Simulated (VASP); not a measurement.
# RbZrAu (Cmcm) in VASP: single point with PBE

Aim: the single point of RbZrAu with PBE.

Everything below comes from runs of VASP 6.6.1. Logs are shortened: lines on timing, memory, paths and dates and some standing lists are left out, and cuts for length are marked.

### 1 The cell of the first run

It takes space group Cmcm (No. 63, orthorhombic). The conventional cell has a = 6.655 Å, b = 8.176 Å, c = 6.617 Å, α = 90.00°, β = 90.00°, γ = 90.00°. Within 3.1 Å of Au (site symmetry 2/m) lie 2 Zr at 2.36 Å. Rb (site symmetry m2m) has 5 Zr at 3.38 to 3.56 Å and 6 Au at 3.44 to 3.87 Å and 2 Rb at 3.94 Å within 4.4 Å. Zr (site symmetry m2m) has 2 Au at 2.36 Å within 3.1 Å.

### 2 Single point, PBE

Input file INCAR:

```
SYSTEM = RbZrAu
ALGO = Normal
EDIFF = 1E-6
ENCUT = 500
GGA = PE
GGA_COMPAT = .FALSE.
ISIF = 2
ISMEAR = -1
LASPH = .TRUE.
LCHARG = .TRUE.
LELF = .TRUE.
LREAL = .FALSE.
LVHAR = .TRUE.
LWAVE = .FALSE.
NBANDS = 41
NELM = 120
PREC = Accurate
SIGMA = 0.1
```

Input file KPOINTS:

```
k-points
0
G
  7 7 5
  0 0 0
```

Input file POSCAR:

```
RbZrAu
1.0
    3.3273710000      4.0878280000      0.0000000000
    3.3273710000     -4.0878280000      0.0000000000
    0.0000000000      0.0000000000     -6.6174540000
Au Rb Zr
2 2 2
Direct
    0.0000000000      0.0000000000      0.0000000000
    0.0000000000      0.0000000000      0.5000000000
    0.3690000000      0.6310000000      0.7500000000
    0.6310000000      0.3690000000      0.2500000000
    0.7933000000      0.2067000000      0.7500000000
    0.2067000000      0.7933000000      0.2500000000
```

Potentials or basis: VASP PAW PBE potentials, release 64 (Au, Rb_sv, Zr_sv).

The run is started by

```bash
cat potpaw_PBE.64/Au/POTCAR potpaw_PBE.64/Rb_sv/POTCAR potpaw_PBE.64/Zr_sv/POTCAR > POTCAR
mpirun -np 1 vasp_std > vasp.out
```

OUTCAR:

```text
SYSTEM = RbZrAu
   EDIFF = 1E-6
   ENCUT = 500
   GGA = PE
   ISIF = 2
   ISMEAR = -1
   LASPH = .TRUE.
   LREAL = .FALSE.
   NELM = 120
   PREC = Accurate

 ion  position               nearest neighbor table
   1  0.000  0.000  0.000-   5 2.36   6 2.36   2 3.31   2 3.31   4 3.44   3 3.44   4 3.87   3 3.87
                             4 3.87   3 3.87
   2  0.000  0.000  0.500-   5 2.36   6 2.36   1 3.31   1 3.31   4 3.44   3 3.44   4 3.87   3 3.87
                             4 3.87   3 3.87
   3  0.369  0.631  0.750-   5 3.38   5 3.38   2 3.44   1 3.44   5 3.47   6 3.56   6 3.56   2 3.87
                             1 3.87   2 3.87   1 3.87   4 3.94   4 3.94   5 4.71   4 5.08   4 5.08
   4  0.631  0.369  0.250-   6 3.38   6 3.38   2 3.44   1 3.44   6 3.47   5 3.56   5 3.56   1 3.87
                             2 3.87   1 3.87   2 3.87   3 3.94   3 3.94   6 4.71   3 5.08   3 5.08
   5  0.793  0.207  0.750-   1 2.36   2 2.36   3 3.38   3 3.38   3 3.47   4 3.56   4 3.56   3 4.71

   6  0.207  0.793  0.250-   1 2.36   2 2.36   4 3.38   4 3.38   4 3.47   3 3.56   3 3.56   4 4.71

  LATTYP: Found a base centered orthorhombic cell.
 ALAT       =     6.6547420000
 B/A-ratio  =     1.2285459001
 C/A-ratio  =     0.9943967775

  Lattice vectors:

 A1 = (   3.3273710000,   4.0878280000,   0.0000000000)
 A2 = (   3.3273710000,  -4.0878280000,   0.0000000000)
 A3 = (   0.0000000000,   0.0000000000,  -6.6174540000)

Analysis of symmetry for initial positions (statically):
=====================================================================
 Subroutine PRICEL returns:
 Original cell was already a primitive cell.

 Routine SETGRP: Setting up the symmetry group for a
 base centered orthorhombic supercell.

 Subroutine GETGRP returns: Found  8 space group operations
 (whereof  4 operations were pure point group operations)
 out of a pool of  8 trial point group operations.

The static configuration has the point symmetry C_2h.
 The point group associated with its full space group is D_2h.

Analysis of symmetry for dynamics (positions and initial velocities):
=====================================================================
 Subroutine PRICEL returns:
 Original cell was already a primitive cell.

 Routine SETGRP: Setting up the symmetry group for a
 base centered orthorhombic supercell.

 Subroutine GETGRP returns: Found  8 space group operations
 (whereof  4 operations were pure point group operations)
 out of a pool of  8 trial point group operations.

The dynamic configuration has the point symmetry C_2h.
 The point group associated with its full space group is D_2h.

 Subroutine INISYM returns: Found  8 space group operations
 (whereof  4 operations are pure point group operations),
 and found     1 'primitive' translations

----------------------------------------------------------------------------------------

                                     Primitive cell

  volume of cell :     180.0175

  direct lattice vectors                    reciprocal lattice vectors
     3.327371000  4.087828000  0.000000000     0.150268786  0.122314344  0.000000000
     3.327371000 -4.087828000  0.000000000     0.150268786 -0.122314344  0.000000000
     0.000000000  0.000000000 -6.617454000     0.000000000  0.000000000 -0.151115520

  length of vectors
     5.270838219  5.270838219  6.617454000     0.193756308  0.193756308  0.151115520

  position of ions in fractional coordinates (direct lattice)
     0.000000000  0.000000000  0.000000000
     0.000000000  0.000000000  0.500000000
     0.369000000  0.631000000  0.750000000
     0.631000000  0.369000000  0.250000000
     0.793300000  0.206700000  0.750000000
     0.206700000  0.793300000  0.250000000

  ion indices of the primitive-cell ions
   primitive index   ion index
                 1           1
                 2           2
                 3           3
                 4           4
                 5           5
                 6           6

----------------------------------------------------------------------------------------

 KPOINTS: k-points

Automatic generation of k-mesh.
 Grid dimensions read from file:
 generate k-points for:    7    7    5

 Generating k-lattice:

  Cartesian coordinates                     Fractional coordinates (reciprocal lattice)
     0.021466969  0.017473478  0.000000000     0.142857143  0.000000000  0.000000000
     0.021466969 -0.017473478  0.000000000     0.000000000  0.142857143  0.000000000
     0.000000000  0.000000000 -0.030223104     0.000000000  0.000000000  0.200000000

  Length of vectors
     0.027679473  0.027679473  0.030223104

  Shift w.r.t. Gamma in fractional coordinates (k-lattice)
     0.000000000  0.000000000  0.000000000

 Subroutine IBZKPT returns following result:
 ===========================================

 Found     48 irreducible k-points:

 Following reciprocal coordinates:
            Coordinates               Weight
  0.000000  0.000000  0.000000      1.000000
  0.142857  0.000000  0.000000      4.000000
  0.285714 -0.000000  0.000000      4.000000
  0.428571 -0.000000  0.000000      4.000000
  0.142857  0.142857  0.000000      2.000000
  0.285714  0.142857  0.000000      4.000000
[... 16 lines left out ...]
  0.428571  0.142857  0.200000      8.000000
 -0.428571  0.142857  0.200000      8.000000
 [... further k-points ...]
   k-points           NKPTS =     48   k-points in BZ     NKDIM =     48   number of bands    NBANDS=     41
   number of dos      NEDOS =    301   number of ions     NIONS =      6
   total plane-waves  NPLWV =  76800
   dimension x,y,z NGX =    40 NGY =   40 NGZ =   48
   dimension x,y,z NGXF=    80 NGYF=   80 NGZF=   96
   ions per type =               2   2   2
   NGX,Y,Z   is equivalent  to a cutoff of  12.62, 12.62, 12.06 a.u.
   NGXF,Y,Z  is equivalent  to a cutoff of  25.23, 25.23, 24.12 a.u.
 SYSTEM =  RbZrAu
   PREC   = accura    normal or accurate (medium, high low for compatibility)
   ISTART =      0    job   : 0-new  1-cont  2-samecut
   ICHARG =      2    charge: 1-file 2-atom 10-const
   ISPIN  =      1    spin polarized calculation?
   LNONCOLLINEAR =      F non collinear calculations
   LSORBIT =      F    spin-orbit coupling
   LASPH  =      T    aspherical Exc in radial PAW
   ENCUT  =  500.0 eV  36.75 Ry    6.06 a.u.   9.61  9.61 12.07*2*pi/ulx,y,z
   NELM   =    120;   NELMIN=  2; NELMDL= -5     # of ELM steps
   EDIFF  = 0.1E-05   stopping-criterion for ELM
   LREAL  =      F    real-space projection
   EDIFFG = 0.1E-04   stopping-criterion for IOM
   NSW    =      0    number of steps for IOM
   IBRION =     -1    ionic relax: 0-MD 1-quasi-New 2-CG
   NFREE  =      0    steps in history (QN), initial steepest desc. (CG)
   ISIF   =      2    stress and relaxation
   ISYM   =      2    0-nonsym 1-usesym 2-fastsym
   POTIM  = 0.5000    time-step for ionic-motion
   TEBEG  =    0.0;   TEEND  =   0.0 temperature during run
   PSTRESS=    0.0 pullay stress
   NELECT =      64.0000    total number of electrons
   NUPDOWN=      -1.0000    fix difference up-down
   EMIN   =  10.00;   EMAX   =-10.00  energy-range for DOS
   EFERMI =   0.00;   METHOD = LEGACY
   ISMEAR =    -1;   SIGMA  =   0.10  broadening in eV -4-tet -1-fermi 0-gaus
   EFERMI_NEDOS =   21; number of points for ismear=-14 and -15
   IALGO  =     38    algorithm
   IMIX   =      4    mixing-type and parameters
     AMIX     =   0.40;   BMIX     =  1.00
     AMIX_MAG =   1.60;   BMIX_MAG =  1.00
  volume/ion in A,a.u.               =      30.00       202.47
  Fermi-wavevector in a.u.,A,eV,Ry     =   1.159747  2.191604 18.300012  1.345013
  Thomas-Fermi vector in A             =   2.296336
   LORBIT       =      0    0 simple, 1 ext, 2 COOP (PROOUT), +10 PAW based schemes
   GGA     = PE    functional components
   LHFCALC =     F    Hartree Fock is set to
   AEXX    =    0.0000 exact exchange contribution
   IVDW    =     0    specifies the selected vdW correction
   LEPSILON=     F    determine dielectric tensor
   LRPA    =     F    only Hartree local field effects (RPA)
 non-spin polarized calculation
  energy-cutoff  :      500.00
  volume of cell :      180.02
 maximum number of plane-waves:      4586
   NGX = 19   NGY = 19   NGZ = 25

 number of electron      63.9999993 magnetization

 Free energy of the ion-electron system (eV)
  ---------------------------------------------------
  ext. energy  EPLUGINS =         0.00000000
  ---------------------------------------------------
  free energy    TOTEN  =       -17.97937416 eV

  energy without entropy =      -17.71145442  energy(sigma->0) =      -17.84541429

 E-fermi :   4.7246     XC(G=0):  -9.3134

 val. band max:        4.7225370205   @ k =   0.0000   0.0000   0.4000
 cond. band min:       4.7304646089   @ k =   0.4286   0.4286   0.2000
 fundamental gap:      0.0079275884
 Fermi energy:         4.7245606429

 k-point     1 :       0.0000    0.0000    0.0000
  band No.  band energies     occupation
      1     -45.0096      2.00000
      2     -44.9906      2.00000
      3     -23.2814      2.00000
      4     -23.1917      2.00000
      5     -23.1462      2.00000
      6     -23.1349      2.00000
[... 33 lines left out ...]
     40       6.8794      0.00000
     41       8.2034      0.00000

 k-point     2 :       0.1429    0.0000    0.0000
  band No.  band energies     occupation
      1     -45.0095      2.00000
      2     -44.9906      2.00000
      3     -23.2810      2.00000
      4     -23.1911      2.00000
      5     -23.1518      2.00000
      6     -23.1426      2.00000
[... 33 lines left out ...]
     40       6.9273      0.00000
     41       7.8028      0.00000

 k-point     3 :       0.2857   -0.0000    0.0000
  band No.  band energies     occupation
      1     -45.0095      2.00000
      2     -44.9907      2.00000
      3     -23.2800      2.00000
      4     -23.1896      2.00000
      5     -23.1725      2.00000
      6     -23.1580      2.00000
[... 875 lines left out ...]
      2     -44.9925      2.00000
      3     -23.2789      2.00000
      4     -23.2189      2.00000
      5     -23.1738      2.00000
      6     -23.1579      2.00000
[... 33 lines left out ...]
     40       6.9028      0.00000
     41       7.1797      0.00000

 k-point    24 :      -0.4286    0.1429    0.2000
  band No.  band energies     occupation
      1     -45.0076      2.00000
      2     -44.9925      2.00000
      3     -23.2763      2.00000
      4     -23.2236      2.00000
      5     -23.1591      2.00000
      6     -23.1475      2.00000
[... 33 lines left out ...]
     40       6.7933      0.00000
     41       7.3877      0.00000

 [... further k-points ...]

------------------------ aborting loop because EDIFF is reached ----------------------------------------

  FORCE on cell =-STRESS in cart. coord.  units (eV):
  Direction    XX          YY          ZZ          XY          YZ          ZX
  --------------------------------------------------------------------------------------
  -------------------------------------------------------------------------------------
  Total        0.9629387     18.7199359     19.0577709      0.0000000      0.0000000      0.0000000
  in kB        8.5702691    166.6096574    169.6164291      0.0000000      0.0000000      0.0000000
  external PRESSURE =     114.9321186 kB  Pullay stress =       0.0000000 kB

 VOLUME and BASIS-vectors are now :
 -----------------------------------------------------------------------------
  energy-cutoff  :      500.00
  volume of cell :      180.02
      direct lattice vectors                 reciprocal lattice vectors
     3.327371000  4.087828000  0.000000000     0.150268786  0.122314344  0.000000000
     3.327371000 -4.087828000  0.000000000     0.150268786 -0.122314344  0.000000000
     0.000000000  0.000000000 -6.617454000     0.000000000  0.000000000 -0.151115520

 POSITION                                       TOTAL-FORCE (eV/Angst)
 -----------------------------------------------------------------------------------
      0.00000      0.00000      0.00000        -0.000000      0.000000      0.000000
      0.00000      0.00000     -3.30873         0.000000      0.000000      0.000000
      3.32737     -1.07101     -4.96309         0.000000      0.138577     -0.000000
      3.32737      1.07101     -1.65436         0.000000     -0.138577     -0.000000
      3.32737      2.39792     -4.96309         0.000000     -4.291624      0.000000
      3.32737     -2.39792     -1.65436         0.000000      4.291624      0.000000
 -----------------------------------------------------------------------------------
    total drift:                                0.000000      0.000000     -0.000000

  FREE ENERGIE OF THE ION-ELECTRON SYSTEM (eV)
  ---------------------------------------------------
  free  energy   TOTEN  =       -17.9793741649 eV

  energy  without entropy=      -17.7114544244  energy(sigma->0) =      -17.84541429
```

Wall time 8.2 min (1 thread of Intel Xeon 8481C, shared host); peak memory 0.45 GiB.

Results:

```
Free energy            : -17.9794 eV
Pressure               : 11.5 GPa
Largest force          : 4.292 eV/Å
Band gap on the k mesh : zero (bands 32 and 33 overlap by 0.23 eV)
```

Forces in eV/Å, atoms in the order of the input:
```
Au   0.000  0.000  0.000
Au   0.000  0.000  0.000
Rb   0.000  0.139  0.000
Rb   0.000 -0.139  0.000
Zr   0.000 -4.292  0.000
Zr   0.000  4.292  0.000
```

Levels at points of the mesh, in eV from the Fermi level:
| k point | band 29 | band 30 | band 31 | band 32 | band 33 | band 34 | band 35 | band 36 |
| --- | --- | --- | --- | --- | --- | --- | --- | --- |
| (0.00, 0.00, 0.00) | -1.79 | -1.33 | -0.05 | 0.11 | 0.19 | 0.34 | 0.45 | 0.62 |

Caveat: the stress differs along the axes, from 1 to 17 GPa; spin-orbit coupling is left out, which moves the levels of the heavy elements; forces of over 1 eV/Å act on the atoms, so gaps and moduli don't describe the material at rest.
